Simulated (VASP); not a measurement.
# BeB2N in VASP: further runs, part 2 of 2

VASP 6.6.1. The steps go on from the part before.

## 5. Relaxation of cell and atoms, PBE

The input, INCAR:

```
ALGO = Normal
EDIFF = 1E-6
EDIFFG = -0.01
ENCUT = 600
GGA = PE
IBRION = 2
ISIF = 3
ISMEAR = 0
LASPH = T
LCHARG = F
LREAL = F
LWAVE = F
NELM = 100
NSW = 100
PREC = Accurate
SIGMA = 0.1
```

The input, KPOINTS:

```
k-points
0
Gamma
  16 16 18
```

The input, POSCAR:

```
BeB2N
1.0
    1.5547491359     -3.5476808820      0.0000000000
    1.5547491359      3.5476808820      0.0000000000
    0.0000000000      0.0000000000      2.6679652626
Be B N
1 2 1
Direct
    0.0000000000      0.0000000000      0.0000000000
    0.0000000000      0.5000000000      0.5000000000
    0.5000000000      0.0000000000      0.5000000000
    0.5000000000      0.5000000000      0.5000000000
```

Potentials or basis: VASP PAW PBE potentials, release 64 (Be, B, N).

Started as:

```console
cat potpaw_PBE.64/Be/POTCAR potpaw_PBE.64/B/POTCAR potpaw_PBE.64/N/POTCAR > POTCAR
mpirun -np 1 vasp_std > vasp.out
```

OUTCAR:

```text
EDIFF = 1E-6
   EDIFFG = -0.01
   ENCUT = 600
   GGA = PE
   IBRION = 2
   ISIF = 3
   ISMEAR = 0
   LASPH = T
   LREAL = F
   NELM = 100
   NSW = 100
   PREC = Accurate

 ion  position               nearest neighbor table
   1  0.000  0.000  0.000-   4 2.05   4 2.05   4 2.05   4 2.05
   2  0.000  0.500  0.500-   3 1.55   3 1.55   4 1.94   4 1.94
   3  0.500  0.000  0.500-   2 1.55   2 1.55   4 1.94   4 1.94
   4  0.500  0.500  0.500-   2 1.94   3 1.94   3 1.94   2 1.94   1 2.05   1 2.05   1 2.05   1 2.05

  LATTYP: Found a base centered orthorhombic cell.
 ALAT       =     3.1094982718
 B/A-ratio  =     2.2818349276
 C/A-ratio  =     0.8580050636

  Lattice vectors:

 A1 = (   1.5547491359,  -3.5476808820,   0.0000000000)
 A2 = (   1.5547491359,   3.5476808820,   0.0000000000)
 A3 = (   0.0000000000,   0.0000000000,   2.6679652626)

Analysis of symmetry for initial positions (statically):
=====================================================================
 Subroutine PRICEL returns:
 Original cell was already a primitive cell.

 Routine SETGRP: Setting up the symmetry group for a
 base centered orthorhombic supercell.

 Subroutine GETGRP returns: Found  8 space group operations
 (whereof  8 operations were pure point group operations)
 out of a pool of  8 trial point group operations.

The static configuration has the point symmetry D_2h.

Analysis of symmetry for dynamics (positions and initial velocities):
=====================================================================
 Subroutine PRICEL returns:
 Original cell was already a primitive cell.

 Routine SETGRP: Setting up the symmetry group for a
 base centered orthorhombic supercell.

 Subroutine GETGRP returns: Found  8 space group operations
 (whereof  8 operations were pure point group operations)
 out of a pool of  8 trial point group operations.

The dynamic configuration has the point symmetry D_2h.

 Subroutine INISYM returns: Found  8 space group operations
 (whereof  8 operations are pure point group operations),
 and found     1 'primitive' translations

----------------------------------------------------------------------------------------

                                     Primitive cell

  volume of cell :      29.4317

  direct lattice vectors                    reciprocal lattice vectors
     1.554749136 -3.547680882  0.000000000     0.321595290 -0.140937141  0.000000000
     1.554749136  3.547680882  0.000000000     0.321595290  0.140937141  0.000000000
     0.000000000  0.000000000  2.667965263     0.000000000  0.000000000  0.374817474

  length of vectors
     3.873407352  3.873407352  2.667965263     0.351122213  0.351122213  0.374817474

  position of ions in fractional coordinates (direct lattice)
     0.000000000  0.000000000  0.000000000
     0.000000000  0.500000000  0.500000000
     0.500000000  0.000000000  0.500000000
     0.500000000  0.500000000  0.500000000

  ion indices of the primitive-cell ions
   primitive index   ion index
                 1           1
                 2           2
                 3           3
                 4           4

----------------------------------------------------------------------------------------

 KPOINTS: k-points

[... 52 lines left out ...]
   dimension x,y,z NGX =    32 NGY =   32 NGZ =   24
   dimension x,y,z NGXF=    64 NGYF=   64 NGZF=   48
   ions per type =               1   2   1
   NGX,Y,Z   is equivalent  to a cutoff of  13.73, 13.73, 14.95 a.u.
   NGXF,Y,Z  is equivalent  to a cutoff of  27.47, 27.47, 29.91 a.u.
 SYSTEM =  unknown system
   PREC   = accura    normal or accurate (medium, high low for compatibility)
   ISTART =      0    job   : 0-new  1-cont  2-samecut
   ICHARG =      2    charge: 1-file 2-atom 10-const
   ISPIN  =      1    spin polarized calculation?
   LNONCOLLINEAR =      F non collinear calculations
   LSORBIT =      F    spin-orbit coupling
   LASPH  =      T    aspherical Exc in radial PAW
   ENCUT  =  600.0 eV  44.10 Ry    6.64 a.u.   7.74  7.74  5.33*2*pi/ulx,y,z
   NELM   =    100;   NELMIN=  2; NELMDL= -5     # of ELM steps
   EDIFF  = 0.1E-05   stopping-criterion for ELM
   LREAL  =      F    real-space projection
   EDIFFG = -.1E-01   stopping-criterion for IOM
   NSW    =    100    number of steps for IOM
   IBRION =      2    ionic relax: 0-MD 1-quasi-New 2-CG
   NFREE  =      1    steps in history (QN), initial steepest desc. (CG)
   ISIF   =      3    stress and relaxation
   ISYM   =      2    0-nonsym 1-usesym 2-fastsym
   POTIM  = 0.5000    time-step for ionic-motion
   TEBEG  =    0.0;   TEEND  =   0.0 temperature during run
   PSTRESS=    0.0 pullay stress
   NELECT =      13.0000    total number of electrons
   NUPDOWN=      -1.0000    fix difference up-down
   EMIN   =  10.00;   EMAX   =-10.00  energy-range for DOS
   EFERMI =   0.00;   METHOD = LEGACY
   ISMEAR =     0;   SIGMA  =   0.10  broadening in eV -4-tet -1-fermi 0-gaus
   EFERMI_NEDOS =   21; number of points for ismear=-14 and -15
   IALGO  =     38    algorithm
   IMIX   =      4    mixing-type and parameters
     AMIX     =   0.40;   BMIX     =  1.00
     AMIX_MAG =   1.60;   BMIX_MAG =  1.00
  volume/ion in A,a.u.               =       7.36        49.65
  Fermi-wavevector in a.u.,A,eV,Ry     =   1.246764  2.356042 21.149176  1.554421
  Thomas-Fermi vector in A             =   2.380927
   LORBIT       =      0    0 simple, 1 ext, 2 COOP (PROOUT), +10 PAW based schemes
   GGA     = PE    functional components
   LHFCALC =     F    Hartree Fock is set to
   AEXX    =    0.0000 exact exchange contribution
   IVDW    =     0    specifies the selected vdW correction
   LEPSILON=     F    determine dielectric tensor
   LRPA    =     F    only Hartree local field effects (RPA)
 conjugate gradient relaxation of ions
 non-spin polarized calculation
 Gauss-broadening in eV      SIGMA  =   0.10
  energy-cutoff  :      600.00
  volume of cell :       29.43
 maximum number of plane-waves:       997
   NGX = 15   NGY = 15   NGZ = 11

--------------------------------------- Ionic step        1  -------------------------------------------

 number of electron      13.0000000 magnetization

 Free energy of the ion-electron system (eV)
  ---------------------------------------------------
  ext. energy  EPLUGINS =         0.00000000
  ---------------------------------------------------
  free energy    TOTEN  =       -22.52549637 eV

  energy without entropy =      -22.52098170  energy(sigma->0) =      -22.52323903

------------------------ aborting loop because EDIFF is reached ----------------------------------------

  FORCE on cell =-STRESS in cart. coord.  units (eV):
  Direction    XX          YY          ZZ          XY          YZ          ZX
  --------------------------------------------------------------------------------------
  -------------------------------------------------------------------------------------
  Total        0.0979578      0.3423694     -0.0577766      0.0000000      0.0000000      0.0000000
  in kB        5.3325473     18.6376231     -3.1451950      0.0000000      0.0000000      0.0000000
  external PRESSURE =       6.9416584 kB  Pullay stress =       0.0000000 kB
[... 253 lines left out ...]
--------------------------------------- Ionic step        8  -------------------------------------------

 number of electron      12.9999999 magnetization

 Free energy of the ion-electron system (eV)
  ---------------------------------------------------
  ext. energy  EPLUGINS =         0.00000000
  ---------------------------------------------------
  free energy    TOTEN  =       -22.52946943 eV

  energy without entropy =      -22.52510066  energy(sigma->0) =      -22.52728505

 E-fermi :   6.6467     XC(G=0): -11.5590

 val. band max:        6.6452650796   @ k =  -0.1250   0.0625   0.2778
 cond. band min:       6.6478332472   @ k =   0.3750   0.3125   0.2222
 fundamental gap:      0.0025681676
 Fermi energy:         6.6466787907

 k-point     1 :       0.0000    0.0000    0.0000
  band No.  band energies     occupation
      1     -10.7557      2.00000
      2      -1.6014      2.00000
      3      -1.5331      2.00000
      4       1.3509      2.00000
      5       2.4432      2.00000
      6       4.6903      2.00000
      7      10.0527      0.00000
      8      10.2747      0.00000
      9      10.9483      0.00000
     10      13.1765      0.00000
[... 287 lines left out ...]
 k-point    24 :      -0.0625    0.0625    0.0000
  band No.  band energies     occupation
      1     -10.7302      2.00000
      2      -2.5068      2.00000
      3      -0.5757      2.00000
      4       1.3398      2.00000
      5       2.4372      2.00000
      6       4.7172      2.00000
      7       9.9938      0.00000
      8      10.3500      0.00000
      9      11.0011      0.00000
     10      13.0433      0.00000

 [... further k-points ...]
[... 5 lines left out ...]
  --------------------------------------------------------------------------------------
  -------------------------------------------------------------------------------------
  Total       -0.0209647     -0.0069849      0.0011428     -0.0000000      0.0000000      0.0000000
  in kB       -1.1253671     -0.3749447      0.0613445     -0.0000000      0.0000000      0.0000000
  external PRESSURE =      -0.4796558 kB  Pullay stress =       0.0000000 kB
[... 19 lines left out ...]
  FREE ENERGIE OF THE ION-ELECTRON SYSTEM (eV)
  ---------------------------------------------------
  free  energy   TOTEN  =       -22.5294694291 eV

  energy  without entropy=      -22.5251006612  energy(sigma->0) =      -22.52728505

 reached required accuracy - stopping structural energy minimisation
```

OSZICAR:

```text
N       E                     dE             d eps       ncg     rms          rms(c)
DAV:   1     0.384947319225E+02    0.38495E+02   -0.70762E+03 14600   0.129E+03
DAV:   2    -0.211724669507E+02   -0.59667E+02   -0.56472E+02 21538   0.237E+02
DAV:   3    -0.236514611054E+02   -0.24790E+01   -0.24000E+01 19546   0.490E+01
[... 53 lines left out ...]
       N       E                     dE             d eps       ncg     rms          rms(c)
DAV:   1    -0.225294799084E+02   -0.17525E-04   -0.12929E-03 15812   0.348E-01    0.252E-02
DAV:   2    -0.225294732207E+02    0.66877E-05   -0.26517E-05 18794   0.554E-02    0.143E-02
DAV:   3    -0.225294695254E+02    0.36953E-05   -0.55385E-06 18014   0.212E-02    0.242E-03
DAV:   4    -0.225294694291E+02    0.96288E-07   -0.76721E-07  8058   0.863E-03
   8 F= -.22529469E+02 E0= -.22527285E+02  d E =-.279694E-02
```

CONTCAR:

```text
BeB2N
   1.00000000000000
     1.5470525887718594   -3.6301603277528822    0.0000000000000000
     1.5470525887718594    3.6301603277528822    0.0000000000000000
     0.0000000000000000    0.0000000000000000    2.6573223544265874
  Be              B               N
     1     2     1
Direct
     0.0000000000000000    0.0000000000000000    0.0000000000000000
     0.0000000000000000    0.5000000000000000    0.5000000000000000
     0.5000000000000000    0.0000000000000000    0.5000000000000000
     0.5000000000000000    0.5000000000000000    0.5000000000000000

  0.00000000E+00  0.00000000E+00  0.00000000E+00
  0.00000000E+00  0.00000000E+00  0.00000000E+00
  0.00000000E+00  0.00000000E+00  0.00000000E+00
  0.00000000E+00  0.00000000E+00  0.00000000E+00
```

Wall time 23 min (1 thread of AMD EPYC 7R13, shared host); peak memory 0.4 GiB.

Results:

```yaml
Free_energy: -22.5295 eV
Relaxed_volume: 7.46 Å³/atom
Relaxed_cell: a = 3.946 Å, b = 3.946 Å, c = 2.657 Å, α = 90.00°, β = 90.00°, γ = 133.84°
Space_group_after_relaxing_to_0.05_Å: Cmmm (No. 65)
Energy_gained_by_relaxing: 1.0 meV/atom
Ionic_steps: 8
Pressure_after_relaxing: 0.0 GPa
```

The path:
```csv
step,energy change (eV),largest force (eV/Å),pressure (GPa),volume (Å³)
1,0.0000,0.0000,0.69,29.43
2,-0.0010,0.0000,-0.18,29.57
3,-0.0012,0.0000,-0.65,29.64
4,-0.0018,0.0000,-0.58,29.67
5,-0.0032,0.0000,-0.38,29.75
6,-0.0038,0.0000,0.12,29.90
7,-0.0040,0.0000,-0.07,29.84
8,-0.0040,0.0000,-0.05,29.85
```

Final structure:
```
Be B N
1.0
     1.54705   -3.63016    0.00000
     1.54705    3.63016    0.00000
     0.00000    0.00000    2.65732
Be B N
1 2 1
Direct
  0.00000 0.00000 0.00000
  0.00000 0.50000 0.50000
  0.50000 0.00000 0.50000
  0.50000 0.50000 0.50000
```

## 6. The runs side by side

```tsv
task	spin	cell	k mesh	cutoff (eV)	gap on the mesh (eV)	pressure (GPa)
single point	off	a = 3.873, b = 3.873, c = 2.668 Å, angles 90.1, 90.1, 47.3°, 4 atoms	6 × 6 × 6	520	none	0.1
single point	collinear, ferromagnetic start	a = 3.873, b = 3.873, c = 2.668 Å, angles 90.0, 90.0, 132.7°, 4 atoms	6 × 6 × 6	520	none	0.0
single point	off	a = 3.949, b = 3.949, c = 2.658 Å, angles 90.0, 90.0, 133.9°, 4 atoms	16 × 16 × 18	520	none	0.0
relaxation of cell and atoms	off	relaxed from a = 3.873, b = 3.873, c = 2.668 Å, angles 90.0, 90.0, 132.7°, 4 atoms	16 × 16 × 18	600	none	0.0
```

Alike in all rows: level PBE; potentials or basis VASP PAW PBE potentials, release 64 (Be, B, N); smearing gaussian 0.1 eV.

Caveats: some runs use coarse meshes.

Total energies depend on the potentials used, so only differences within one code and one set of settings carry meaning.
